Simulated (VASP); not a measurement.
Runs of VASP 6.6.1 on MnS. The structure is that of space group Fm-3m (No. 225), or close to it. The cells are those of the table. 

```csv
cell,gap on the mesh (eV),pressure (GPa),moment (μB)
"a = 3.530 Å, angles 60.0°, 2 atoms",none,18.8,(c)
"a = 3.634 Å, angles 60.0°, 2 atoms",none,10.3,4.90
"a = 3.683 Å, angles 60.0°, 2 atoms",none,6.8,(d)
"a = 3.779 Å, angles 60.0°, 2 atoms",0.21,(b),5.00
"a = 3.582 Å, angles 60.0°, 2 atoms",none,14.3,(a)
```

Alike in all rows: task single point; level BLYP+U; potentials or basis VASP PAW PBE potentials, release 64 (Mn_pv, S); spin collinear, ferromagnetic start; Mn d U = 2.9 eV, J = 0.9 eV; k mesh 8 × 8 × 8; cutoff (eV) 500; smearing fermi-dirac 0.05 eV.

Estimate the missing entries.

(a) 4.82; (b) 0.6; (c) 4.71; (d) 4.96.

Caveats: the PAW data sets were made with another functional, which shifts forces and pressure a little; a cell with one magnetic atom can't hold antiferromagnetic order, which such compounds often take; the cell stands under pressure (at least some runs).

A k mesh can miss the band edges.

A gap of «none» marks levels without a gap at the run's occupations.

Timing: 5 timed runs behind this (BLYP+U single point; inputs of 2 atoms) took 40 to 58 s of wall time each (median 54 s), on one MPI rank of Intel Xeon (Emerald Rapids) or Intel Xeon 8481C. Launch command: `mpirun -np 1 vasp_std > vasp.out`. The hosts were shared, so the times are rough.
